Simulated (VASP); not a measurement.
# Al2O3 (R3m) in VASP: single point with LDA

Aim: the single point of Al2O3 with LDA.

All numbers are computed with VASP 6.6.1; they aren't measurements. Logs are shortened: lines on timing, memory, paths and dates and some standing lists are left out, and cuts for length are marked.

## (1) The cell of the first run

The structure is trigonal, space group R3m (No. 160). The conventional cell has a = 3.002 Å, b = 3.002 Å, c = 17.300 Å, α = 90.00°, β = 90.00°, γ = 120.00°. Al (site symmetry 3m) has 6 O at 1.96 to 1.98 Å within 2.6 Å. Within 2.3 Å of Al (site symmetry 3m) lie 5 O at 1.73 to 1.96 Å. O (site symmetry 3m) has 3 Al at 1.73 Å within 2.3 Å. O (site symmetry 3m) has 4 Al at 1.92 to 1.98 Å and 6 O at 2.56 to 2.61 Å within 2.7 Å. Within 2.6 Å of O (site symmetry 3m) lie 4 Al at 1.96 Å and 6 O at 2.56 to 2.60 Å.

## (2) Single point, LDA

INCAR reads:

```
PREC = Accurate
ENCUT = 600
EDIFF = 1E-6
ISMEAR = 0
SIGMA = 0.01
LREAL = F
LASPH = T
NELM = 120
ALGO = Normal
ISIF = 2
LWAVE = F
LCHARG = F
NBANDS = 20
GGA_COMPAT = F
```

KPOINTS reads:

```
Automatic mesh
0
Gamma
  4 4 4
```

POSCAR reads:

```
Al2O3
1.0
    1.5008430000      0.8665120000      5.7667140000
   -1.5008430000      0.8665120000      5.7667140000
    0.0000000000     -1.7330250000      5.7667140000
Al O
2 3
Direct
    0.8070610000      0.8070610000      0.8070610000
    0.3067400000      0.3067400000      0.3067400000
    0.9718270000      0.9718270000      0.9718270000
    0.4178760000      0.4178760000      0.4178760000
    0.1934950000      0.1934950000      0.1934950000
```

Potentials or basis: VASP PAW LDA potentials, release 64 (Al, O).

The run is started by

```
> cat potpaw_LDA.64/Al/POTCAR potpaw_LDA.64/O/POTCAR > POTCAR
> mpirun -np 1 vasp_std > vasp.out
```

OUTCAR:

```text
PREC = Accurate
   ENCUT = 600
   EDIFF = 1E-6
   ISMEAR = 0
   LREAL = F
   LASPH = T
   NELM = 120
   ISIF = 2

 ion  position               nearest neighbor table
   1  0.807  0.807  0.807-   5 1.96   5 1.96   5 1.96   4 1.98   4 1.98   4 1.98   2 3.36   2 3.36
                             2 3.36
   2  0.307  0.307  0.307-   3 1.73   3 1.73   3 1.73   4 1.92   5 1.96   1 3.36   1 3.36   1 3.36

   3  0.972  0.972  0.972-   2 1.73   2 1.73   2 1.73
   4  0.418  0.418  0.418-   2 1.92   1 1.98   1 1.98   1 1.98
   5  0.193  0.193  0.193-   2 1.96   1 1.96   1 1.96   1 1.96

  LATTYP: Found a trigonal (rhomboedric) cell.
 ALAT       =     6.0214917682
 COS(alpha) =     0.8757511207

  Lattice vectors:

 A1 = (   1.5008430000,   0.8665120000,   5.7667140000)
 A2 = (  -1.5008430000,   0.8665120000,   5.7667140000)
 A3 = (   0.0000000000,  -1.7330250000,   5.7667140000)

Analysis of symmetry for initial positions (statically):
=====================================================================
 Subroutine PRICEL returns:
 Original cell was already a primitive cell.

 Routine SETGRP: Setting up the symmetry group for a
 trigonal (rhombohedral) supercell.

 Subroutine GETGRP returns: Found  6 space group operations
 (whereof  6 operations were pure point group operations)
 out of a pool of 12 trial point group operations.

The static configuration has the point symmetry C_3v.

Analysis of symmetry for dynamics (positions and initial velocities):
=====================================================================
 Subroutine PRICEL returns:
 Original cell was already a primitive cell.

 Routine SETGRP: Setting up the symmetry group for a
 trigonal (rhombohedral) supercell.

 Subroutine GETGRP returns: Found  6 space group operations
 (whereof  6 operations were pure point group operations)
 out of a pool of 12 trial point group operations.

The dynamic configuration has the point symmetry C_3v.

 Subroutine INISYM returns: Found  6 space group operations
 (whereof  6 operations are pure point group operations),
 and found     1 'primitive' translations

----------------------------------------------------------------------------------------

                                     Primitive cell

  volume of cell :      44.9976

  direct lattice vectors                    reciprocal lattice vectors
     1.500843000  0.866512000  5.766714000     0.333146105  0.192341944  0.057803005
    -1.500843000  0.866512000  5.766714000    -0.333146105  0.192341944  0.057803005
     0.000000000 -1.733025000  5.766714000     0.000000000 -0.384683888  0.057802972

  length of vectors
     6.021491768  6.021491768  6.021492008     0.389002491  0.389002491  0.389002413

  position of ions in fractional coordinates (direct lattice)
     0.807061000  0.807061000  0.807061000
     0.306740000  0.306740000  0.306740000
     0.971827000  0.971827000  0.971827000
     0.417876000  0.417876000  0.417876000
     0.193495000  0.193495000  0.193495000

  ion indices of the primitive-cell ions
   primitive index   ion index
                 1           1
                 2           2
                 3           3
                 4           4
                 5           5

----------------------------------------------------------------------------------------

 KPOINTS: Automatic mesh

Automatic generation of k-mesh.
 Grid dimensions read from file:
 generate k-points for:    4    4    4

 Generating k-lattice:

  Cartesian coordinates                     Fractional coordinates (reciprocal lattice)
     0.083286526  0.048085486  0.014450751     0.250000000  0.000000000  0.000000000
    -0.083286526  0.048085486  0.014450751     0.000000000  0.250000000  0.000000000
     0.000000000 -0.096170972  0.014450743     0.000000000  0.000000000  0.250000000

  Length of vectors
     0.097250623  0.097250623  0.097250603

  Shift w.r.t. Gamma in fractional coordinates (k-lattice)
     0.000000000  0.000000000  0.000000000

 Subroutine IBZKPT returns following result:
 ===========================================

 Found     13 irreducible k-points:

 Following reciprocal coordinates:
            Coordinates               Weight
  0.000000  0.000000  0.000000      1.000000
  0.250000  0.000000  0.000000      6.000000
  0.500000  0.000000  0.000000      3.000000
  0.250000  0.250000  0.000000      6.000000
  0.500000  0.250000  0.000000     12.000000
 -0.250000  0.250000  0.000000      6.000000
  0.500000  0.500000  0.000000      3.000000
  0.250000  0.250000  0.250000      2.000000
  0.500000  0.250000  0.250000      6.000000
 -0.250000  0.250000  0.250000      6.000000
  0.500000  0.500000  0.250000      6.000000
 -0.250000  0.500000  0.250000      6.000000
  0.500000  0.500000  0.500000      1.000000
   k-points           NKPTS =     13   k-points in BZ     NKDIM =     13   number of bands    NBANDS=     20
   number of dos      NEDOS =    301   number of ions     NIONS =      5
   total plane-waves  NPLWV = 110592
   dimension x,y,z NGX =    48 NGY =   48 NGZ =   48
   dimension x,y,z NGXF=    96 NGYF=   96 NGZF=   96
   ions per type =               2   3
   NGX,Y,Z   is equivalent  to a cutoff of  13.25, 13.25, 13.25 a.u.
   NGXF,Y,Z  is equivalent  to a cutoff of  26.50, 26.50, 26.50 a.u.
 SYSTEM =  unknown system
   PREC   = accura    normal or accurate (medium, high low for compatibility)
   ISTART =      0    job   : 0-new  1-cont  2-samecut
   ICHARG =      2    charge: 1-file 2-atom 10-const
   ISPIN  =      1    spin polarized calculation?
   LNONCOLLINEAR =      F non collinear calculations
   LSORBIT =      F    spin-orbit coupling
   LASPH  =      T    aspherical Exc in radial PAW
   ENCUT  =  600.0 eV  44.10 Ry    6.64 a.u.  12.03 12.03 12.03*2*pi/ulx,y,z
   NELM   =    120;   NELMIN=  2; NELMDL= -5     # of ELM steps
   EDIFF  = 0.1E-05   stopping-criterion for ELM
   LREAL  =      F    real-space projection
   EDIFFG = 0.1E-04   stopping-criterion for IOM
   NSW    =      0    number of steps for IOM
   IBRION =     -1    ionic relax: 0-MD 1-quasi-New 2-CG
   NFREE  =      0    steps in history (QN), initial steepest desc. (CG)
   ISIF   =      2    stress and relaxation
   ISYM   =      2    0-nonsym 1-usesym 2-fastsym
   POTIM  = 0.5000    time-step for ionic-motion
   TEBEG  =    0.0;   TEEND  =   0.0 temperature during run
   PSTRESS=    0.0 pullay stress
   NELECT =      24.0000    total number of electrons
   NUPDOWN=      -1.0000    fix difference up-down
   EMIN   =  10.00;   EMAX   =-10.00  energy-range for DOS
   EFERMI =   0.00;   METHOD = LEGACY
   ISMEAR =     0;   SIGMA  =   0.01  broadening in eV -4-tet -1-fermi 0-gaus
   EFERMI_NEDOS =   21; number of points for ismear=-14 and -15
   IALGO  =     38    algorithm
   IMIX   =      4    mixing-type and parameters
     AMIX     =   0.40;   BMIX     =  1.00
     AMIX_MAG =   1.60;   BMIX_MAG =  1.00
  volume/ion in A,a.u.               =       9.00        60.73
  Fermi-wavevector in a.u.,A,eV,Ry     =   1.327645  2.508886 23.982196  1.762642
  Thomas-Fermi vector in A             =   2.456942
   LORBIT       =      0    0 simple, 1 ext, 2 COOP (PROOUT), +10 PAW based schemes
   GGA     = CA    functional components
   LHFCALC =     F    Hartree Fock is set to
   AEXX    =    0.0000 exact exchange contribution
   IVDW    =     0    specifies the selected vdW correction
   LEPSILON=     F    determine dielectric tensor
   LRPA    =     F    only Hartree local field effects (RPA)
 non-spin polarized calculation
 Gauss-broadening in eV      SIGMA  =   0.01
  energy-cutoff  :      600.00
  volume of cell :       45.00
 maximum number of plane-waves:      1522
   NGX = 23   NGY = 23   NGZ = 23

 number of electron      24.0000000 magnetization

 Free energy of the ion-electron system (eV)
  ---------------------------------------------------
  ext. energy  EPLUGINS =         0.00000000
  ---------------------------------------------------
  free energy    TOTEN  =       -40.96181906 eV

  energy without entropy =      -40.96181906  energy(sigma->0) =      -40.96181906

 E-fermi :   6.1750     XC(G=0): -11.8378

 val. band max:        6.0270826786   @ k =   0.0000   0.0000   0.0000
 cond. band min:      10.2467955090   @ k =   0.0000   0.0000   0.0000
 fundamental gap:      4.2197128305
 Fermi energy:         6.1750226105

 k-point     1 :       0.0000    0.0000    0.0000
  band No.  band energies     occupation
      1     -13.5912      2.00000
      2     -11.7838      2.00000
      3     -10.6117      2.00000
      4       0.9609      2.00000
      5       1.5138      2.00000
      6       2.1164      2.00000
[... 12 lines left out ...]
     19      19.7280      0.00000
     20      19.7280      0.00000

 k-point     2 :       0.2500    0.0000    0.0000
  band No.  band energies     occupation
      1     -12.9799      2.00000
      2     -11.4484      2.00000
      3     -10.4090      2.00000
      4      -0.3240      2.00000
      5       0.8932      2.00000
      6       1.7929      2.00000
[... 12 lines left out ...]
     19      19.9861      0.00000
     20      19.9877      0.00000

 k-point     3 :       0.5000    0.0000    0.0000
  band No.  band energies     occupation
      1     -12.1858      2.00000
      2     -10.9503      2.00000
      3     -10.4504      2.00000
      4      -1.4985      2.00000
      5       0.1768      2.00000
      6       0.7948      2.00000
[... 12 lines left out ...]
     19      20.0557      0.00000
     20      20.6612      0.00000

 k-point     4 :       0.2500    0.2500    0.0000
  band No.  band energies     occupation
      1     -12.9501      2.00000
      2     -11.5433      2.00000
      3     -10.3396      2.00000
      4      -0.2669      2.00000
      5       0.7818      2.00000
      6       1.6960      2.00000
[... 176 lines left out ...]
 k-point    12 :      -0.2500    0.5000    0.2500
  band No.  band energies     occupation
      1     -12.1802      2.00000
      2     -11.0396      2.00000
      3     -10.3835      2.00000
      4      -0.8612      2.00000
      5       0.3961      2.00000
      6       0.5919      2.00000
[... 12 lines left out ...]
     19      19.6343      0.00000
     20      20.4515      0.00000

 k-point    13 :       0.5000    0.5000    0.5000
  band No.  band energies     occupation
      1     -13.3195      2.00000
      2     -12.4629      2.00000
      3     -10.1254      2.00000
      4      -0.1219      2.00000
      5       2.1016      2.00000
      6       2.1016      2.00000
[... 12 lines left out ...]
     19      19.8306      0.00000
     20      20.2172      0.00000

------------------------ aborting loop because EDIFF is reached ----------------------------------------

  FORCE on cell =-STRESS in cart. coord.  units (eV):
  Direction    XX          YY          ZZ          XY          YZ          ZX
  --------------------------------------------------------------------------------------
  -------------------------------------------------------------------------------------
  Total       -0.7935589     -0.7935593     -1.2461156      0.0000000      0.0000001      0.0000000
  in kB      -28.2553085    -28.2553230    -44.3689574      0.0000000      0.0000026      0.0000000
  external PRESSURE =     -33.6265296 kB  Pullay stress =       0.0000000 kB

 VOLUME and BASIS-vectors are now :
 -----------------------------------------------------------------------------
  energy-cutoff  :      600.00
  volume of cell :       45.00
      direct lattice vectors                 reciprocal lattice vectors
     1.500843000  0.866512000  5.766714000     0.333146105  0.192341944  0.057803005
    -1.500843000  0.866512000  5.766714000    -0.333146105  0.192341944  0.057803005
     0.000000000 -1.733025000  5.766714000     0.000000000 -0.384683888  0.057802972

 POSITION                                       TOTAL-FORCE (eV/Angst)
 -----------------------------------------------------------------------------------
      0.00000     -0.00000     13.96227         0.000000      0.000000     -0.019028
      0.00000     -0.00000      5.30665         0.000000     -0.000000      0.001880
      0.00000     -0.00000     16.81275         0.000000      0.000000     -0.001506
      0.00000     -0.00000      7.22931         0.000000     -0.000000      0.019927
      0.00000     -0.00000      3.34749         0.000000      0.000000     -0.001273
 -----------------------------------------------------------------------------------
    total drift:                               -0.000000      0.000029     -0.000084

  FREE ENERGIE OF THE ION-ELECTRON SYSTEM (eV)
  ---------------------------------------------------
  free  energy   TOTEN  =       -40.9618190621 eV

  energy  without entropy=      -40.9618190621  energy(sigma->0) =      -40.96181906
```

Wall time 30 s (1 thread of Intel Xeon 8481C, shared host); peak memory 0.23 GiB.

Results:

```
Free energy            : -40.9618 eV
Pressure               : -3.4 GPa
Largest force          : 0.020 eV/Å
Band gap on the k mesh : 4.22 eV
```

Forces in eV/Å, atoms in the order of the input:
```
Al   0.000  0.000 -0.019
Al   0.000  0.000  0.002
O    0.000  0.000 -0.002
O    0.000  0.000  0.020
O    0.000  0.000 -0.001
```

Stress tensor (GPa, compression positive):
```
-2.83  0.00  0.00
 0.00 -2.83  0.00
 0.00  0.00 -4.44
```

Levels at points of the mesh, in eV from the valence-band top:
```
           k point  band 10  band 11  band 12  band 13  band 14  band 15
(0.00, 0.00, 0.00)    -1.03    -1.03     0.00     4.22     7.50     7.68
(0.50, 0.00, 0.00)    -2.39    -1.15    -0.90     6.71     7.91     9.41
(0.50, 0.50, 0.00)    -2.41    -1.45    -1.21     6.52     7.99     8.99
(0.50, 0.50, 0.50)    -1.80    -1.09    -1.09     5.67     6.37     7.45
```

Caveat: the k points lie up to 0.61 Å⁻¹ apart.
